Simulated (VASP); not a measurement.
# TiH (P4_2/mmc) in VASP: relaxation of cell and atoms with r2SCAN

Aim: the relaxation of cell and atoms of TiH with r2SCAN.

Program: VASP 6.6.1. These are calculated values, not measurements. Logs are shortened: lines on timing, memory, paths and dates and some standing lists are left out, and cuts for length are marked.

## 1. The cell of the first run

Symmetry: P4_2/mmc, No. 131, tetragonal system. The conventional cell has a = 2.947 Å, b = 2.947 Å, c = 4.568 Å, α = 90.00°, β = 90.00°, γ = 90.00°. Within 2.5 Å of Ti (site symmetry mmm) lie 4 H at 1.86 Å. Within 2.5 Å of H (site symmetry -4m2) lie 4 Ti at 1.86 Å and 2 H at 2.28 Å.

## 2. Relaxation of cell and atoms, r2SCAN

File POSCAR:

```
TiH
1.0
    2.9474928546      0.0000000000      0.0000000000
    0.0000000000      2.9474928546      0.0000000000
    0.0000000000      0.0000000000      4.5681404800
Ti H
2 2
Direct
    0.5000000000      0.0000000000      0.5000000000
    0.0000000000      0.5000000000      0.0000000000
    0.0000000000      0.0000000000      0.2500000000
    0.0000000000      0.0000000000      0.7500000000
```

File INCAR.step1:

```
ALGO = Normal
EDIFF = 1E-5
EDIFFG = -0.005
ENCUT = 550
GGA = PE
GGA_COMPAT = F
IBRION = 2
ISIF = 3
ISMEAR = 0
LASPH = T
LCHARG = F
LREAL = F
LWAVE = T
NELM = 120
NELMIN = 4
NSW = 100
PREC = Accurate
SIGMA = 0.1
```

File INCAR.step2:

```
ALGO = Normal
EDIFF = 1E-7
EDIFFG = -0.02
ENCUT = 550
GGA_COMPAT = F
IBRION = 2
ISIF = 3
ISMEAR = 0
ISTART = 1
LASPH = T
LCHARG = F
LMIXTAU = T
LREAL = F
LWAVE = F
METAGGA = R2SCAN
NELM = 120
NELMIN = 4
NSW = 90
PREC = Accurate
SIGMA = 0.1
```

File KPOINTS:

```
k-points
0
Gamma
  12 12 8
```

Potentials or basis: VASP PAW PBE potentials, release 64 (Ti_sv, H).

Launch:

```console
$ cat potpaw_PBE.64/Ti_sv/POTCAR potpaw_PBE.64/H/POTCAR > POTCAR
$ cp INCAR.step1 INCAR
$ mpirun -np 1 vasp_std > vasp.out
$ cp INCAR.step2 INCAR
$ mpirun -np 1 vasp_std > vasp.out
```

OUTCAR:

```text
EDIFF = 1E-7
   EDIFFG = -0.02
   ENCUT = 550
   IBRION = 2
   ISIF = 3
   ISMEAR = 0
   ISTART = 1
   LASPH = T
   LREAL = F
   METAGGA = R2SCAN
   NELM = 120
   NELMIN = 4
   NSW = 90
   PREC = Accurate

 ion  position               nearest neighbor table
   1  0.500  0.000  0.500-   3 1.86   4 1.86   3 1.86   4 1.86
   2  0.000  0.500  0.000-   3 1.86   4 1.86   3 1.86   4 1.86
   3  0.000  0.000  0.250-   1 1.86   2 1.86   2 1.86   1 1.86
   4  0.000  0.000  0.750-   1 1.86   2 1.86   2 1.86   1 1.86

  LATTYP: Found a simple tetragonal cell.
 ALAT       =     2.9474928546
 C/A-ratio  =     1.5498393738

  Lattice vectors:

 A1 = (   2.9474928546,   0.0000000000,   0.0000000000)
 A2 = (   0.0000000000,   2.9474928546,   0.0000000000)
 A3 = (   0.0000000000,   0.0000000000,   4.5681404800)

Analysis of symmetry for initial positions (statically):
=====================================================================
 Subroutine PRICEL returns:
 Original cell was already a primitive cell.

 Routine SETGRP: Setting up the symmetry group for a
 simple tetragonal supercell.

 Subroutine GETGRP returns: Found 16 space group operations
 (whereof  8 operations were pure point group operations)
 out of a pool of 16 trial point group operations.

The static configuration has the point symmetry D_2h.
 The point group associated with its full space group is D_4h.

Analysis of symmetry for dynamics (positions and initial velocities):
=====================================================================
 Subroutine PRICEL returns:
 Original cell was already a primitive cell.

 Routine SETGRP: Setting up the symmetry group for a
 simple tetragonal supercell.

 Subroutine GETGRP returns: Found 16 space group operations
 (whereof  8 operations were pure point group operations)
 out of a pool of 16 trial point group operations.

The dynamic configuration has the point symmetry D_2h.
 The point group associated with its full space group is D_4h.

 Subroutine INISYM returns: Found 16 space group operations
 (whereof  8 operations are pure point group operations),
 and found     1 'primitive' translations

----------------------------------------------------------------------------------------

                                     Primitive cell

  volume of cell :      39.6867

  direct lattice vectors                    reciprocal lattice vectors
     2.947492855  0.000000000  0.000000000     0.339271391  0.000000000  0.000000000
     0.000000000  2.947492855  0.000000000     0.000000000  0.339271391  0.000000000
     0.000000000  0.000000000  4.568140480     0.000000000  0.000000000  0.218907454

  length of vectors
     2.947492855  2.947492855  4.568140480     0.339271391  0.339271391  0.218907454

  position of ions in fractional coordinates (direct lattice)
     0.500000000  0.000000000  0.500000000
     0.000000000  0.500000000  0.000000000
     0.000000000  0.000000000  0.250000000
     0.000000000  0.000000000  0.750000000

  ion indices of the primitive-cell ions
   primitive index   ion index
                 1           1
                 2           2
                 3           3
                 4           4

----------------------------------------------------------------------------------------

 KPOINTS: k-points

Automatic generation of k-mesh.
 Grid dimensions read from file:
 generate k-points for:   12   12    8

 Generating k-lattice:

  Cartesian coordinates                     Fractional coordinates (reciprocal lattice)
     0.028272616  0.000000000  0.000000000     0.083333333  0.000000000  0.000000000
     0.000000000  0.028272616  0.000000000     0.000000000  0.083333333  0.000000000
     0.000000000  0.000000000  0.027363432     0.000000000  0.000000000  0.125000000

  Length of vectors
     0.028272616  0.028272616  0.027363432

  Shift w.r.t. Gamma in fractional coordinates (k-lattice)
     0.000000000  0.000000000  0.000000000

 Subroutine IBZKPT returns following result:
 ===========================================

 Found    140 irreducible k-points:

 Following reciprocal coordinates:
            Coordinates               Weight
  0.000000  0.000000  0.000000      1.000000
  0.083333  0.000000  0.000000      4.000000
  0.166667  0.000000  0.000000      4.000000
  0.250000  0.000000  0.000000      4.000000
  0.333333  0.000000  0.000000      4.000000
  0.416667  0.000000  0.000000      4.000000
[... 16 lines left out ...]
  0.333333  0.333333  0.000000      4.000000
  0.416667  0.333333  0.000000      8.000000
 [... further k-points ...]
   k-points           NKPTS =    140   k-points in BZ     NKDIM =    140   number of bands    NBANDS=     17
   number of dos      NEDOS =    301   number of ions     NIONS =      4
   total plane-waves  NPLWV =  20736
   dimension x,y,z NGX =    24 NGY =   24 NGZ =   36
   dimension x,y,z NGXF=    48 NGYF=   48 NGZF=   72
   ions per type =               2   2
   NGX,Y,Z   is equivalent  to a cutoff of  13.54, 13.54, 13.10 a.u.
   NGXF,Y,Z  is equivalent  to a cutoff of  27.07, 27.07, 26.20 a.u.
 SYSTEM =  unknown system
   PREC   = accura    normal or accurate (medium, high low for compatibility)
   ISTART =      1    job   : 0-new  1-cont  2-samecut
   ICHARG =      0    charge: 1-file 2-atom 10-const
   ISPIN  =      1    spin polarized calculation?
   LNONCOLLINEAR =      F non collinear calculations
   LSORBIT =      F    spin-orbit coupling
   LASPH  =      T    aspherical Exc in radial PAW
   ENCUT  =  550.0 eV  40.42 Ry    6.36 a.u.   5.64  5.64  8.74*2*pi/ulx,y,z
   NELM   =    120;   NELMIN=  4; NELMDL=  0     # of ELM steps
   EDIFF  = 0.1E-06   stopping-criterion for ELM
   LREAL  =      F    real-space projection
   EDIFFG = -.2E-01   stopping-criterion for IOM
   NSW    =     90    number of steps for IOM
   IBRION =      2    ionic relax: 0-MD 1-quasi-New 2-CG
   NFREE  =      1    steps in history (QN), initial steepest desc. (CG)
   ISIF   =      3    stress and relaxation
   ISYM   =      2    0-nonsym 1-usesym 2-fastsym
   POTIM  = 0.5000    time-step for ionic-motion
   TEBEG  =    0.0;   TEEND  =   0.0 temperature during run
   PSTRESS=    0.0 pullay stress
   NELECT =      26.0000    total number of electrons
   NUPDOWN=      -1.0000    fix difference up-down
   EMIN   =  10.00;   EMAX   =-10.00  energy-range for DOS
   EFERMI =   0.00;   METHOD = LEGACY
   ISMEAR =     0;   SIGMA  =   0.10  broadening in eV -4-tet -1-fermi 0-gaus
   EFERMI_NEDOS =   21; number of points for ismear=-14 and -15
   IALGO  =     38    algorithm
   IMIX   =      4    mixing-type and parameters
     AMIX     =   0.40;   BMIX     =  1.00
     AMIX_MAG =   1.60;   BMIX_MAG =  1.00
  volume/ion in A,a.u.               =       9.92        66.95
  Fermi-wavevector in a.u.,A,eV,Ry     =   1.421841  2.686889 27.505961  2.021631
  Thomas-Fermi vector in A             =   2.542608
   LORBIT       =      0    0 simple, 1 ext, 2 COOP (PROOUT), +10 PAW based schemes
   METAGGA = R2SCAN    functional components
   LHFCALC =     F    Hartree Fock is set to
   AEXX    =    0.0000 exact exchange contribution
   IVDW    =     0    specifies the selected vdW correction
   LEPSILON=     F    determine dielectric tensor
   LRPA    =     F    only Hartree local field effects (RPA)
 conjugate gradient relaxation of ions
 non-spin polarized calculation
 Gauss-broadening in eV      SIGMA  =   0.10
  energy-cutoff  :      550.00
  volume of cell :       39.69
 maximum number of plane-waves:      1188
 NGX is ok and might be reduce to    24

 number of electron      25.9999998 magnetization

 Free energy of the ion-electron system (eV)
  ---------------------------------------------------
  ext. energy  EPLUGINS =         0.00000000
  ---------------------------------------------------
  free energy    TOTEN  =       -34.50953406 eV

  energy without entropy =      -34.50047528  energy(sigma->0) =      -34.50500467

 E-fermi :   7.6398     XC(G=0): -12.3157

 val. band max:        7.6339359803   @ k =   0.0000   0.0000   0.1250
 cond. band min:       7.6433100924   @ k =   0.1667   0.0833   0.5000
 fundamental gap:      0.0093741120
 Fermi energy:         7.6397593733

 k-point     1 :       0.0000    0.0000    0.0000
  band No.  band energies     occupation
      1     -51.7128      2.00000
      2     -51.6258      2.00000
      3     -27.1193      2.00000
      4     -26.7855      2.00000
      5     -26.7855      2.00000
      6     -26.6596      2.00000
[... 9 lines left out ...]
     16       9.3923      0.00000
     17      10.2431      0.00000

 k-point     2 :       0.0833    0.0000    0.0000
  band No.  band energies     occupation
      1     -51.7088      2.00000
      2     -51.6247      2.00000
      3     -27.1085      2.00000
      4     -26.8089      2.00000
      5     -26.7820      2.00000
      6     -26.6643      2.00000
[... 9 lines left out ...]
     16       9.4230      0.00000
     17      10.1643      0.00000

 k-point     3 :       0.1667    0.0000    0.0000
  band No.  band energies     occupation
      1     -51.6976      2.00000
      2     -51.6221      2.00000
      3     -27.0774      2.00000
      4     -26.8728      2.00000
      5     -26.7722      2.00000
      6     -26.7210      2.00000
[... 9 lines left out ...]
     16       9.5394      0.00000
     17       9.9556      0.00000

 k-point     4 :       0.2500    0.0000    0.0000
  band No.  band energies     occupation
      1     -51.6813      2.00000
      2     -51.6195      2.00000
      3     -27.0297      2.00000
      4     -26.9600      2.00000
      5     -26.8095      2.00000
      6     -26.7582      2.00000
[... 9 lines left out ...]
     16       9.6844      0.00000
     17       9.8163      0.00000

 k-point     5 :       0.3333    0.0000    0.0000
  band No.  band energies     occupation
      1     -51.6629      2.00000
      2     -51.6190      2.00000
      3     -27.0472      2.00000
      4     -26.9709      2.00000
      5     -26.8961      2.00000
      6     -26.7434      2.00000
[... 9 lines left out ...]
     16       9.4265      0.00000
     17       9.6443      0.00000

 k-point     6 :       0.4167    0.0000    0.0000
  band No.  band energies     occupation
      1     -51.6455      2.00000
      2     -51.6225      2.00000
      3     -27.1109      2.00000
      4     -26.9584      2.00000
      5     -26.9075      2.00000
      6     -26.7861      2.00000
[... 9 lines left out ...]
     16       9.3342      0.00000
     17       9.4070      0.00000

 k-point     7 :       0.5000    0.0000    0.0000
  band No.  band energies     occupation
      1     -51.6337      2.00000
      2     -51.6292      2.00000
      3     -27.1342      2.00000
      4     -26.9810      2.00000
      5     -26.8550      2.00000
      6     -26.8325      2.00000
[... 9 lines left out ...]
     16       9.3248      0.00000
     17       9.5405      0.00000

 k-point     8 :       0.0833    0.0833    0.0000
  band No.  band energies     occupation
      1     -51.7049      2.00000
      2     -51.6236      2.00000
      3     -27.0979      2.00000
      4     -26.8139      2.00000
      5     -26.7970      2.00000
      6     -26.6687      2.00000
[... 9 lines left out ...]
     16       9.4393      0.00000
     17      10.0892      0.00000
[... 203 lines left out ...]
      1     -51.6537      2.00000
      2     -51.6099      2.00000
      3     -27.0051      2.00000
      4     -26.9590      2.00000
      5     -26.8672      2.00000
      6     -26.8520      2.00000
[... 9 lines left out ...]
     16       9.0929      0.00000
     17       9.5946      0.00000

 k-point    20 :       0.3333    0.2500    0.0000
  band No.  band energies     occupation
      1     -51.6380      2.00000
      2     -51.6069      2.00000
      3     -27.0735      2.00000
      4     -26.9137      2.00000
      5     -26.9136      2.00000
      6     -26.8742      2.00000
[... 9 lines left out ...]
     16       9.3888      0.00000
     17       9.7741      0.00000

 k-point    21 :       0.4167    0.2500    0.0000
  band No.  band energies     occupation
      1     -51.6237      2.00000
      2     -51.6075      2.00000
      3     -27.1316      2.00000
      4     -26.9658      2.00000
      5     -26.8709      2.00000
      6     -26.8660      2.00000
[... 9 lines left out ...]
     16       9.7242      0.00000
     17       9.9893      0.00000

 k-point    22 :       0.5000    0.2500    0.0000
  band No.  band energies     occupation
      1     -51.6142      2.00000
      2     -51.6119      2.00000
      3     -27.1535      2.00000
      4     -26.9855      2.00000
      5     -26.8688      2.00000
      6     -26.8258      2.00000
[... 9 lines left out ...]
     16       9.9596      0.00000
     17      10.0646      0.00000

 k-point    23 :       0.3333    0.3333    0.0000
  band No.  band energies     occupation
      1     -51.6241      2.00000
      2     -51.6022      2.00000
      3     -27.1182      2.00000
      4     -26.9484      2.00000
      5     -26.9070      2.00000
      6     -26.8780      2.00000
[... 9 lines left out ...]
     16       9.6786      0.00000
     17      10.0705      0.00000

 k-point    24 :       0.4167    0.3333    0.0000
  band No.  band energies     occupation
      1     -51.6120      2.00000
      2     -51.6006      2.00000
      3     -27.1643      2.00000
      4     -26.9874      2.00000
      5     -26.9167      2.00000
      6     -26.8415      2.00000
[... 9 lines left out ...]
     16      10.0092      0.00000
     17      10.3285      0.00000

 [... further k-points ...]
[... 5 lines left out ...]
  --------------------------------------------------------------------------------------
  -------------------------------------------------------------------------------------
  Total        0.0310159      0.0310159     -0.0281929      0.0000000      0.0000000      0.0000000
  in kB        1.2521308      1.2521308     -1.1381662      0.0000000      0.0000000      0.0000000
  external PRESSURE =       0.4553651 kB  Pullay stress =       0.0000000 kB

 VOLUME and BASIS-vectors are now :
 -----------------------------------------------------------------------------
  energy-cutoff  :      550.00
  volume of cell :       39.69
      direct lattice vectors                 reciprocal lattice vectors
     2.947492855  0.000000000  0.000000000     0.339271391  0.000000000  0.000000000
     0.000000000  2.947492855  0.000000000     0.000000000  0.339271391  0.000000000
     0.000000000  0.000000000  4.568140480     0.000000000  0.000000000  0.218907454

 POSITION                                       TOTAL-FORCE (eV/Angst)
 -----------------------------------------------------------------------------------
      1.47375      0.00000      2.28407         0.000000      0.000000     -0.000000
      0.00000      1.47375      0.00000         0.000000      0.000000     -0.000000
      0.00000      0.00000      1.14204         0.000000      0.000000      0.000000
      0.00000      0.00000      3.42611         0.000000      0.000000      0.000000
 -----------------------------------------------------------------------------------
    total drift:                                0.000000      0.000000     -0.000000

  FREE ENERGIE OF THE ION-ELECTRON SYSTEM (eV)
  ---------------------------------------------------
  free  energy   TOTEN  =       -34.5095340610 eV

  energy  without entropy=      -34.5004752794  energy(sigma->0) =      -34.50500467

 reached required accuracy - stopping structural energy minimisation
```

Wall time 18 min (1 thread of Oxide Virtual Turin-like, shared host); peak memory 0.19 GiB.

Results:

* Free energy: -34.5095 eV
* Pressure after relaxing: 0.0 GPa
* Band gap on the k mesh: zero (bands 13 and 14 overlap by 0.86 eV)

Stress tensor (GPa, compression positive):
```
 0.13  0.00  0.00
 0.00  0.13  0.00
 0.00  0.00 -0.11
```

Final structure:
```
CELL_PARAMETERS angstrom
2.94749 0.00000 0.00000
0.00000 2.94749 0.00000
0.00000 0.00000 4.56814
ATOMIC_POSITIONS crystal
Ti 0.50000 0.00000 0.50000
Ti 0.00000 0.50000 0.00000
H 0.00000 0.00000 0.25000
H 0.00000 0.00000 0.75000
```

Levels at points of the mesh, in eV from the Fermi level:
```
           k point  band 10  band 11  band 12  band 13  band 14  band 15  band 16  band 17
(0.00, 0.00, 0.00)    -4.33    -2.81    -2.58     0.06     0.70     0.70     1.75     2.60
(0.50, 0.00, 0.00)    -5.61    -2.42    -0.84    -0.54    -0.07     1.54     1.69     1.90
(0.50, 0.50, 0.00)    -4.88    -2.65    -2.65    -1.60     2.73     2.84     3.08     3.08
(0.00, 0.00, 0.50)    -7.83    -1.43    -1.43     0.10     0.10     1.56     1.56     1.88
(0.50, 0.00, 0.50)    -5.19    -2.65    -0.23    -0.08     0.34     0.72     1.06     2.92
(0.50, 0.50, 0.50)    -5.80    -1.84    -1.84    -0.39    -0.39     1.59     1.59     3.49
```

Caveat: the PAW data sets were made with another functional, which shifts forces and pressure a little.
